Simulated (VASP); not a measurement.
# Si5P3 in VASP: a series of runs

Runs on Si5P3. Level: PBE. Tasks: single point.

All numbers are computed with VASP 6.6.1; they aren't measurements. Logs are shortened: lines on timing, memory, paths and dates and some standing lists are left out, and cuts for length are marked.

### Step 1. The cell of the first run

The cell holds a disordered packing, 16 atoms: a = 6.216 Å, b = 6.143 Å, c = 6.064 Å, α = 89.46°, β = 90.21°, γ = 89.37°.

### Step 2. Single point, PBE

INCAR

```
  PREC = Accurate
  ENCUT = 400
  EDIFF = 1E-6
  ISMEAR = -1
  SIGMA = 0.1723
  LREAL = Auto
  LASPH = T
  NELM = 120
  ALGO = Normal
  ISIF = 2
  LWAVE = F
  LCHARG = T
  GGA = PE
  LELF = T
  LVHAR = T
  NBANDS = 49
  ISYM = -1
  GGA_COMPAT = F
```

KPOINTS

```
explicit points
1
Reciprocal
  0.25000000   0.25000000   0.25000000 1
```

POSCAR

```
Si5P3
1.0
    6.2157380000      0.0340420000     -0.0111490000
    0.0340420000      6.1431130000      0.0288260000
   -0.0111490000      0.0288260000      6.0640340000
Si P
10 6
Direct
   -0.1698313914      0.9334277688      0.5320939099
    0.1500859318      0.6443024450      0.3283857983
    0.0879205145      0.8774993121      0.8047102689
    0.4257056874      0.6096749353      0.7185910737
    0.7967070704      0.5505534663      0.5773032000
    0.2339454373      0.2833095974      0.6342246061
    0.6001604931      0.3936446252      0.2704128950
    0.3784508501      0.5727231078      0.0478043217
    0.0949671668      1.2395214121      0.2595582981
    0.5825831573      0.1945149636      0.6527892375
    0.9399511822      0.9046120096      0.1947334349
    0.9302599496      0.2657266250      0.8237496083
    0.8568376639      0.5174178529      1.0716087337
    0.3757445681      0.8840007510      0.5034481948
    0.6834936622      0.8635883114      0.8745898315
    0.4435184207      0.1362092282      0.0600175427
```

Potentials or basis: VASP PAW PBE potentials, release 64 (Si, P).

Command:

```console
cat potpaw_PBE.64/Si/POTCAR potpaw_PBE.64/P/POTCAR > POTCAR
mpirun -np 1 vasp_std > vasp.out
```

OUTCAR:

```text
PREC = Accurate
   ENCUT = 400
   EDIFF = 1E-6
   ISMEAR = -1
   LREAL = Auto
   LASPH = T
   NELM = 120
   ISIF = 2
   GGA = PE
   ISYM = -1

 ion  position               nearest neighbor table
   1  0.830  0.933  0.532-  11 2.17  15 2.31   3 2.32  10 2.34   5 2.38  12 2.79  14 2.85   2 2.94
                             9 3.00
   2  0.150  0.644  0.328-  11 2.20   8 2.26  14 2.31  13 2.53   9 2.55   5 2.73   6 2.92   4 2.92
                             1 2.94
   3  0.088  0.877  0.805-   1 2.32  11 2.55  15 2.55  14 2.56  12 2.57   4 2.71   6 2.85   8 2.97
                             5 3.05
   4  0.426  0.610  0.719-   8 2.03  14 2.14   6 2.40  15 2.44   5 2.49   3 2.71  10 2.75   2 2.92

   5  0.797  0.551  0.577-   1 2.38  12 2.43   7 2.43   4 2.49  10 2.61   2 2.73  15 2.74  13 3.02
                             3 3.05
   6  0.234  0.283  0.634-  12 2.22  10 2.23   4 2.40   9 2.45  14 2.72   3 2.85   2 2.92  16 3.01

   7  0.600  0.394  0.270-  13 2.14   8 2.20  16 2.27   5 2.43  10 2.61
   8  0.378  0.573  0.048-   4 2.03   7 2.20   2 2.26  16 2.71  15 2.82   3 2.97  13 2.99   9 3.00

   9  0.095  0.240  0.260-  11 2.32   6 2.45  13 2.51   2 2.55  16 2.56  12 2.83   8 3.00   1 3.00

  10  0.583  0.195  0.653-   6 2.23   1 2.34  12 2.44  14 2.49  15 2.50   5 2.61   7 2.61  16 2.64
                             4 2.75
  11  0.940  0.905  0.195-   1 2.17   2 2.20   9 2.32  15 2.52   3 2.55  13 2.56
  12  0.930  0.266  0.824-  13 2.21   6 2.22   5 2.43  10 2.44   3 2.57   1 2.79   9 2.83  15 2.94

  13  0.857  0.517  0.072-   7 2.14  12 2.21   9 2.51   2 2.53  11 2.56  15 2.65   8 2.99   5 3.02

  14  0.376  0.884  0.503-   4 2.14   2 2.31  10 2.49   3 2.56   6 2.72   1 2.85  15 2.95
  15  0.683  0.864  0.875-   1 2.31   4 2.44  10 2.50  16 2.51  11 2.52   3 2.55  13 2.65   5 2.74
                             8 2.82  12 2.94  14 2.95
  16  0.444  0.136  0.060-   7 2.27  15 2.51   9 2.56  10 2.64   8 2.71   6 3.01

IMPORTANT INFORMATION: All symmetrisations will be switched off!
NOSYMM: (Re-)initialisation of all symmetry stuff for point group C_1.

----------------------------------------------------------------------------------------

                                     Primitive cell

  volume of cell :     231.5360

  direct lattice vectors                    reciprocal lattice vectors
     6.215738000  0.034042000 -0.011149000     0.160887371 -0.000892964  0.000300043
     0.034042000  6.143113000  0.028826000    -0.000892964  0.162792505 -0.000775492
    -0.011149000  0.028826000  6.064034000     0.000300043 -0.000775492  0.164910965

  length of vectors
     6.215841218  6.143274951  6.064112762     0.160890128  0.162796801  0.164913061

  position of ions in fractional coordinates (direct lattice)
     0.830168609  0.933427769  0.532093910
     0.150085932  0.644302445  0.328385798
     0.087920514  0.877499312  0.804710269
     0.425705687  0.609674935  0.718591074
     0.796707070  0.550553466  0.577303200
     0.233945437  0.283309597  0.634224606
[... 8 lines left out ...]
     0.683493662  0.863588311  0.874589832
     0.443518421  0.136209228  0.060017543

  ion indices of the primitive-cell ions
   primitive index   ion index
                 1           1
                 2           2
                 3           3
                 4           4
                 5           5
                 6           6
[... 8 lines left out ...]
                15          15
                16          16

----------------------------------------------------------------------------------------

 KPOINTS: explicit points

Read explicit list of k-points.

 Found      1 k-points:

 Following reciprocal coordinates:
            Coordinates               Weight
  0.250000  0.250000  0.250000      1.000000
   k-points           NKPTS =      1   k-points in BZ     NKDIM =      1   number of bands    NBANDS=     49
   number of dos      NEDOS =    301   number of ions     NIONS =     16
   total plane-waves  NPLWV =  67200
   dimension x,y,z NGX =    42 NGY =   40 NGZ =   40
   dimension x,y,z NGXF=    84 NGYF=   80 NGZF=   80
   ions per type =              10   6
   NGX,Y,Z   is equivalent  to a cutoff of  11.23, 10.82, 10.97 a.u.
   NGXF,Y,Z  is equivalent  to a cutoff of  22.47, 21.65, 21.93 a.u.
 SYSTEM =  unknown system
   PREC   = accura    normal or accurate (medium, high low for compatibility)
   ISTART =      0    job   : 0-new  1-cont  2-samecut
   ICHARG =      2    charge: 1-file 2-atom 10-const
   ISPIN  =      1    spin polarized calculation?
   LNONCOLLINEAR =      F non collinear calculations
   LSORBIT =      F    spin-orbit coupling
   LASPH  =      T    aspherical Exc in radial PAW
   ENCUT  =  400.0 eV  29.40 Ry    5.42 a.u.  10.14 10.02  9.89*2*pi/ulx,y,z
   NELM   =    120;   NELMIN=  2; NELMDL= -5     # of ELM steps
   EDIFF  = 0.1E-05   stopping-criterion for ELM
   LREAL  =      T    real-space projection
   EDIFFG = 0.1E-04   stopping-criterion for IOM
   NSW    =      0    number of steps for IOM
   IBRION =     -1    ionic relax: 0-MD 1-quasi-New 2-CG
   NFREE  =      0    steps in history (QN), initial steepest desc. (CG)
   ISIF   =      2    stress and relaxation
   ISYM   =     -1    0-nonsym 1-usesym 2-fastsym
   POTIM  = 0.5000    time-step for ionic-motion
   TEBEG  =    0.0;   TEEND  =   0.0 temperature during run
   PSTRESS=    0.0 pullay stress
   NELECT =      70.0000    total number of electrons
   NUPDOWN=      -1.0000    fix difference up-down
   EMIN   =  10.00;   EMAX   =-10.00  energy-range for DOS
   EFERMI =   0.00;   METHOD = LEGACY
   ISMEAR =    -1;   SIGMA  =   0.17  broadening in eV -4-tet -1-fermi 0-gaus
   EFERMI_NEDOS =   21; number of points for ismear=-14 and -15
   IALGO  =     38    algorithm
   IMIX   =      4    mixing-type and parameters
     AMIX     =   0.40;   BMIX     =  1.00
     AMIX_MAG =   1.60;   BMIX_MAG =  1.00
  volume/ion in A,a.u.               =      14.47        97.66
  Fermi-wavevector in a.u.,A,eV,Ry     =   1.098756  2.076348 16.425841  1.207265
  Thomas-Fermi vector in A             =   2.235139
   LORBIT       =      0    0 simple, 1 ext, 2 COOP (PROOUT), +10 PAW based schemes
   GGA     = PE    functional components
   LHFCALC =     F    Hartree Fock is set to
   AEXX    =    0.0000 exact exchange contribution
   IVDW    =     0    specifies the selected vdW correction
   LEPSILON=     F    determine dielectric tensor
   LRPA    =     F    only Hartree local field effects (RPA)
 non-spin polarized calculation
  energy-cutoff  :      400.00
  volume of cell :      231.54
 maximum number of plane-waves:      4205
 NGX is ok and might be reduce to    40

 number of electron      70.0000002 magnetization

 Free energy of the ion-electron system (eV)
  ---------------------------------------------------
  ext. energy  EPLUGINS =         0.00000000
  ---------------------------------------------------
  free energy    TOTEN  =       -78.93515609 eV

  energy without entropy =      -78.52833495  energy(sigma->0) =      -78.73174552

 E-fermi :   9.7008     XC(G=0): -11.1131

 val. band max:        9.4594127986   @ k =   0.2500   0.2500   0.2500
 cond. band min:       9.9692819620   @ k =   0.2500   0.2500   0.2500
 fundamental gap:      0.5098691633
 Fermi energy:         9.7007785882

 k-point     1 :       0.2500    0.2500    0.2500
  band No.  band energies     occupation
      1      -5.4037      2.00000
      2      -4.2008      2.00000
      3      -3.6943      2.00000
      4      -2.8296      2.00000
      5      -2.0411      2.00000
      6      -1.8251      2.00000
[... 39 lines left out ...]
     46      12.9737      0.00000
     47      13.1772      0.00000
 [bands above 47 left out]

------------------------ aborting loop because EDIFF is reached ----------------------------------------

  FORCE on cell =-STRESS in cart. coord.  units (eV):
  Direction    XX          YY          ZZ          XY          YZ          ZX
  --------------------------------------------------------------------------------------
  -------------------------------------------------------------------------------------
  Total       20.8797196     19.1047975     33.0703071     12.4268207     12.3466597     13.4376230
  in kB      144.4830012    132.2009365    228.8391470     85.9908268     85.4361306     92.9853530
  external PRESSURE =     168.5076949 kB  Pullay stress =       0.0000000 kB

 VOLUME and BASIS-vectors are now :
 -----------------------------------------------------------------------------
  energy-cutoff  :      400.00
  volume of cell :      231.54
      direct lattice vectors                 reciprocal lattice vectors
     6.215738000  0.034042000 -0.011149000     0.160887371 -0.000892964  0.000300043
     0.034042000  6.143113000  0.028826000    -0.000892964  0.162792505 -0.000775492
    -0.011149000  0.028826000  6.064034000     0.000300043 -0.000775492  0.164910965

 POSITION                                       TOTAL-FORCE (eV/Angst)
 -----------------------------------------------------------------------------------
      5.18595      5.77775      3.24429         0.023550      0.765355     -0.277476
      0.95117      3.97260      2.00824        -0.582856     -0.056556      1.183741
      0.56739      5.41677      4.90411         0.591057      0.373166      0.262390
      2.65882      3.78051      4.37039         0.799657     -0.795864     -3.707119
      4.96443      3.42588      3.50777        -0.109824     -0.152662      0.307646
      1.45672      1.76665      3.85152        -1.129302      0.524296     -0.529939
[... 8 lines left out ...]
      4.26807      5.35360      5.32082        -0.182794     -1.002082      1.020738
      2.76076      0.85358      0.36293        -1.158482      0.445855      0.256282
 -----------------------------------------------------------------------------------
    total drift:                                0.002577      0.001900      0.000047

  FREE ENERGIE OF THE ION-ELECTRON SYSTEM (eV)
  ---------------------------------------------------
  free  energy   TOTEN  =       -78.9351560858 eV

  energy  without entropy=      -78.5283349511  energy(sigma->0) =      -78.73174552
```

It took 38 s on 1 thread of Intel Xeon 8259CL, shared host; peak memory 0.22 GiB.

What came out:

```
Free energy   : -78.9352 eV
Pressure      : 16.9 GPa
Largest force : 3.875 eV/Å
```

Forces on the atoms (eV/Å):
```
Si   0.024  0.765 -0.277
Si  -0.583 -0.057  1.184
Si   0.591  0.373  0.262
Si   0.800 -0.796 -3.707
Si  -0.110 -0.153  0.308
Si  -1.129  0.524 -0.530
Si   0.384 -1.394  1.736
Si  -1.131 -0.176  3.014
Si   0.198  0.096 -0.209
Si   1.137  0.294  0.097
P   -0.658  0.060 -1.401
P    0.112  0.354 -0.885
P    2.197  0.383 -0.065
P   -0.489  0.283 -0.802
P   -0.183 -1.002  1.021
P   -1.158  0.446  0.256
```

Caveat: the atoms stand as in a frame of molecular dynamics.

### Step 3. Single point, PBE

INCAR

```
SYSTEM = Si5P3
PREC = Accurate
ENCUT = 400
EDIFF = 1E-6
ISMEAR = -1
SIGMA = 0.1723
LREAL = Auto
LASPH = .TRUE.
NELM = 120
ALGO = Normal
ISIF = 2
LWAVE = .FALSE.
LCHARG = .FALSE.
GGA = PE
NBANDS = 49
ISYM = -1
GGA_COMPAT = .FALSE.
```

KPOINTS is that of step 2.

POSCAR

```
Si5P3
1.0
    6.2157380000      0.0340420000     -0.0111490000
    0.0340420000      6.1431130000      0.0288260000
   -0.0111490000      0.0288260000      6.0640340000
Si P
10 6
Direct
   -0.2110808320      0.9336168515      0.4417468999
    0.1964967733      0.5777518595      0.4737007522
    0.0269738552      0.9217975875      0.8887120346
    0.3452835319      0.4055543011      0.8367431742
    0.7618773718      0.5689325128      0.6681972961
    0.0408995449      0.1275015049      0.6055486547
    0.7889987338      0.3828841009      0.3384655379
    0.4532366233      0.4960120820      0.2221137103
    0.1424912535      1.2183003963      0.1180985970
    0.4072033056      0.2432698112      0.5001750343
    1.0898856039      0.8597199611      0.3087228480
    0.8292688195      0.2391077133      0.8634333183
    0.9427353601      0.6315054621      1.0028442750
    0.4586243496      0.8539976586      0.5547211421
    0.5539519265      0.7175163412      0.9460697094
    0.5003201288      0.1104020527      0.0592110169
```

Potentials or basis: VASP PAW PBE potentials, release 64 (Si, P).

Command:

```console
cat potpaw_PBE.64/Si/POTCAR potpaw_PBE.64/P/POTCAR > POTCAR
mpirun -np 1 vasp_std > vasp.out
```

Run time: 37 s. Hardware: 1 thread of Intel Xeon 8259CL, shared host; peak memory 0.23 GiB.

It converged, with:

* Free energy: -77.1158 eV
* Pressure: 17.6 GPa
* Largest force: 4.263 eV/Å

Forces in eV/Å, atoms in the order of the input:
```
Si  -2.228  0.718 -0.275
Si   0.104 -0.496  2.113
Si   1.242  1.676  0.528
Si   0.080  0.612  0.383
Si   0.089  0.383  0.108
Si   1.762  1.873 -2.880
Si   1.173 -1.602 -0.472
Si   0.451  0.134 -0.710
Si  -0.643  0.250  0.580
Si   0.382 -1.960  0.078
P    0.980  1.150 -2.072
P   -1.218  0.783  1.516
P   -0.900 -3.738  1.842
P   -1.364 -0.975 -0.069
P   -0.466  1.066 -1.015
P    0.556  0.127  0.344
```

Stress tensor (GPa, compression positive):
```
15.93  9.23  7.62
 9.23 17.77  2.78
 7.62  2.78 19.15
```

Levels at points of the mesh, in eV from the Fermi level:
| k point | band 31 | band 32 | band 33 | band 34 | band 35 | band 36 | band 37 | band 38 | band 39 | band 40 |
| --- | --- | --- | --- | --- | --- | --- | --- | --- | --- | --- |
| (0.25, 0.25, 0.25) | -1.62 | -1.35 | -0.99 | -0.69 | -0.33 | 0.34 | 0.67 | 0.93 | 1.40 | 1.43 |

Caveat: the atoms stand as in a frame of molecular dynamics.

[end of part 1 of 2]
